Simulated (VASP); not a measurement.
# AlSi20H10Cl3 in VASP: notebook, part 2 of 2

VASP 6.6.1. Earlier steps stand in the parts before.

## 3. Single point, PBE

Input file INCAR:

```
SYSTEM = AlSi20H10Cl3
PREC = Accurate ; ENCUT = 400
EDIFF = 1E-6 ; ISMEAR = -1
SIGMA = 0.02 ; LREAL = Auto
LASPH = .True. ; NELM = 120
ALGO = Normal ; ISIF = 2
LWAVE = .False. ; LCHARG = .False.
GGA = PE ; NBANDS = 80
GGA_COMPAT = .False. ; NELMDL = -8
```

Input file KPOINTS:

```
regular mesh
0
Gamma
  1 1 1
  0 0 0
```

Input file POSCAR:

```
AlSi20H10Cl3
1.0
    7.6791800000      0.0000000000      0.0000000000
    0.0000000000      7.6791800000      0.0000000000
    0.0000000000      0.0000000000     20.2543620000
H Si Al Cl
10 20 1 3
Direct
    0.4093926695      0.0000000000      0.0493720809
    0.0906086327      0.0000000000      0.0493720809
    0.9093939718      0.0000000000      0.0493720809
    0.5906099349      0.0000000000      0.0493720809
    0.4093926695      0.5000013022      0.0493720809
    0.0906086327      0.5000013022      0.0493720809
    0.9093939718      0.5000013022      0.0493720809
    0.5906099349      0.5000013022      0.0493720809
    0.2499355400      0.4590984975      0.4224275245
    0.7501321756      0.4693209431      0.4245850844
    0.2500006511      0.0000000000      0.0921036170
    0.7500019533      0.0000000000      0.0921036170
    0.2500006511      0.5000013022      0.0921036170
    0.7500019533      0.5000013022      0.0921036170
    0.2500136733      0.2516674957      0.1560799595
    0.7499759089      0.2507559401      0.1566773616
    0.2500527400      0.7407952412      0.1594273866
    0.7500019533      0.7405868856      0.1595656284
    0.0009506223      0.2705887868      0.2168224306
    0.4990637021      0.2706669202      0.2168619283
    0.0002344000      0.7485304421      0.2279508977
    0.4998320133      0.7486085754      0.2279903954
   -0.0023179558      0.0008464445      0.2843881234
    0.5024364581      0.0008464445      0.2844029350
    0.0002864889      0.4901044122      0.2903572080
    0.5000013022      0.4902476567      0.2904312661
    0.2500787845      0.0868582323      0.3304275889
    0.7500800867      0.0802299204      0.3377297197
    0.2501308733      0.4096010251      0.3504084700
    0.7502363534      0.4066059137      0.3502356678
    0.7947463141      0.4820566779      0.5765819728
    0.7213530611      0.2246073148      0.5750267523
    1.0588109668      0.5276344610      0.5750020662
    0.6134509153      0.6793433674      0.5752637383
```

Potentials or basis: VASP PAW PBE potentials, release 64 (H, Si, Al, Cl).

Started as:

```
$ cat potpaw_PBE.64/H/POTCAR potpaw_PBE.64/Si/POTCAR potpaw_PBE.64/Al/POTCAR potpaw_PBE.64/Cl/POTCAR > POTCAR
$ mpirun -np 1 vasp_gam > vasp.out
```

It took 3.5 min on 1 thread of Intel Xeon 8481C, shared host; peak memory 0.7 GiB.

The run converged. Its results:

| Quantity | Value |
| --- | --- |
| Free energy | -144.0669 eV |
| Largest force | 1.496 eV/Å |

Forces in eV/Å, atoms in the order of the input:
```
H   -0.949 -0.006  0.129
H    0.949 -0.006  0.130
H   -0.947 -0.006  0.132
H    0.947 -0.006  0.132
H   -0.988  0.102  0.048
H    0.988  0.103  0.049
H   -0.989  0.076  0.066
H    0.989  0.076  0.066
H   -0.001 -0.121 -0.116
H    0.005 -0.379 -0.904
Si   0.003 -0.533  0.042
Si   0.000 -0.552  0.065
Si   0.002 -0.264 -0.638
Si  -0.001 -0.317 -0.525
Si   0.001  0.132 -0.502
Si   0.000  0.151 -0.513
Si  -0.001  0.977  0.270
Si   0.001  0.965  0.215
Si  -0.004 -1.496  0.022
Si   0.003 -1.491  0.024
Si   0.011 -1.126 -0.465
Si  -0.010 -1.133 -0.471
Si  -0.016  1.144  0.019
Si   0.021  1.154  0.023
Si  -0.029  0.999  0.764
Si   0.032  0.991  0.760
Si  -0.003  0.725  0.618
Si  -0.001  0.583  0.847
Si   0.002 -0.508 -0.533
Si  -0.002 -0.223  0.299
Al   0.028 -0.075 -0.218
Cl  -0.163 -0.387  0.060
Cl   0.383  0.153  0.047
Cl  -0.263  0.297  0.055
```

Levels at points of the mesh, in eV from the Fermi level:
```
           k point  band 53  band 54  band 55  band 56  band 57  band 58  band 59  band 60  band 61  band 62
(0.00, 0.00, 0.00)    -1.24    -1.20    -1.10    -0.84    -0.18     0.18     0.80     1.19     1.24     1.59
```

Caveat: the k points lie up to 0.82 Å⁻¹ apart, too coarse for converged energies, forces and pressures; there is no dipole correction, which matters where the two faces differ.

## 4. Single point, PBE

Input file INCAR:

```
SYSTEM = AlSi20H10Cl3
PREC = Accurate
ENCUT = 400
EDIFF = 1E-6
ISMEAR = -1
SIGMA = 0.02
LREAL = Auto
LASPH = .TRUE.
NELM = 120
ALGO = Normal
ISIF = 2
LWAVE = .FALSE.
LCHARG = .FALSE.
GGA = PE
NBANDS = 80
GGA_COMPAT = .FALSE.
NELMDL = -8
```

Input file KPOINTS:

```
Automatic mesh
0
G
  1 1 1
  0 0 0
```

Input file POSCAR:

```
AlSi20H10Cl3
1.0
    7.6791800000      0.0000000000      0.0000000000
    0.0000000000      7.6791800000      0.0000000000
    0.0000000000      0.0000000000     20.2543620000
H Si Al Cl
10 20 1 3
Direct
    0.4093926695      0.0000000000      0.0493720809
    0.0906086327      0.0000000000      0.0493720809
    0.9093939718      0.0000000000      0.0493720809
    0.5906099349      0.0000000000      0.0493720809
    0.4093926695      0.5000013022      0.0493720809
    0.0906086327      0.5000013022      0.0493720809
    0.9093939718      0.5000013022      0.0493720809
    0.5906099349      0.5000013022      0.0493720809
    0.2487505176      0.4407371620      0.4138022220
    0.7553801317      0.4571451639      0.4098376439
    0.2500006511      0.0000000000      0.0921036170
    0.7500019533      0.0000000000      0.0921036170
    0.2500006511      0.5000013022      0.0921036170
    0.7500019533      0.5000013022      0.0921036170
    0.2500527400      0.2501829622      0.1557343549
    0.7500540422      0.2478650064      0.1560651478
    0.2500657622      0.7467594196      0.1569538453
    0.7501321756      0.7472542641      0.1565638059
    0.0030211559      0.2652236306      0.2196168904
    0.4972275686      0.2653017640      0.2197551323
    0.0001172000      0.7477881753      0.2249984472
    0.5001575689      0.7479574642      0.2250576937
   -0.0130612904      0.0018491558      0.2880021597
    0.5134402371      0.0018621780      0.2880663434
   -0.0029039559      0.4913024568      0.2906139428
    0.5039340138      0.4915498790      0.2911965334
    0.2502350511      0.0890720103      0.3327826371
    0.7501972867      0.0720910306      0.3605593699
    0.2501959845      0.4031940910      0.3369842012
    0.7512390646      0.3882315560      0.3413585676
    0.8139280496      0.4785927664      0.5523452183
    0.7403003967      0.2216642923      0.5675221960
    1.0762607466      0.5339762839      0.5666680590
    0.6328800731      0.6754236780      0.5675123215
```

Started as:

```
$ cat potpaw_PBE.64/H/POTCAR potpaw_PBE.64/Si/POTCAR potpaw_PBE.64/Al/POTCAR potpaw_PBE.64/Cl/POTCAR > POTCAR
$ mpirun -np 1 vasp_gam > vasp.out
```

Run time: 2.9 min. Hardware: 1 thread of Intel Xeon (Emerald Rapids), shared host; peak memory 0.71 GiB.

Results (log left out):

```
Free energy            : -144.1410 eV
Largest force          : 2.168 eV/Å
Band gap on the k mesh : 0.61 eV
```

Forces on the atoms (eV/Å):
```
H   -0.935 -0.030  0.099
H    0.934 -0.027  0.106
H   -0.934 -0.019  0.089
H    0.932 -0.021  0.089
H   -0.986  0.084  0.054
H    0.985  0.083  0.056
H   -0.973  0.004  0.117
H    0.973  0.005  0.117
H    0.005 -0.172 -0.885
H    0.005  0.270  0.704
Si   0.015 -0.172 -0.295
Si   0.000 -0.239 -0.413
Si   0.004 -0.215 -0.630
Si  -0.001 -0.236 -0.439
Si   0.013  0.231 -0.013
Si  -0.002  0.183  0.175
Si   0.007  0.315  0.616
Si  -0.005  0.276  0.528
Si  -0.063 -1.407 -0.438
Si   0.062 -1.363 -0.398
Si  -0.013 -0.384  0.192
Si   0.016 -0.410  0.208
Si   0.076  0.759  0.301
Si  -0.072  0.768  0.299
Si  -0.067  1.221 -0.631
Si   0.097  1.201 -0.622
Si  -0.004 -0.065 -1.024
Si   0.006 -0.115 -0.627
Si   0.001 -0.060  2.167
Si  -0.025 -0.446  0.677
Al   0.013 -0.027  0.545
Cl  -0.031 -0.136 -0.224
Cl   0.110  0.018 -0.261
Cl  -0.143  0.127 -0.237
```

Levels at points of the mesh, in eV from the valence-band top:
```
           k point  band 55  band 56  band 57  band 58  band 59  band 60
(0.00, 0.00, 0.00)    -0.51    -0.12     0.00     0.61     1.37     1.71
```

Caveat: the k points lie up to 0.82 Å⁻¹ apart, too coarse for converged energies, forces and pressures; there is no dipole correction, which matters where the two faces differ.

## 5. The runs side by side

| cell | largest force (eV/Å) |
| --- | --- |
| as given, atomic positions A | 1.72 |
| as given, atomic positions B | 1.50 |
| as given, atomic positions C | 2.17 |

Alike in all rows: task single point; level PBE; potentials or basis VASP PAW PBE potentials, release 64 (H, Si, Al, Cl); no spin polarisation; k mesh 1 × 1 × 1; cutoff (eV) 400; smearing fermi-dirac 0.02 eV.

Caveats: all runs use coarse meshes; there is no dipole correction, which matters where the two faces differ.

Absolute energies hang on the potentials; compare differences alone.
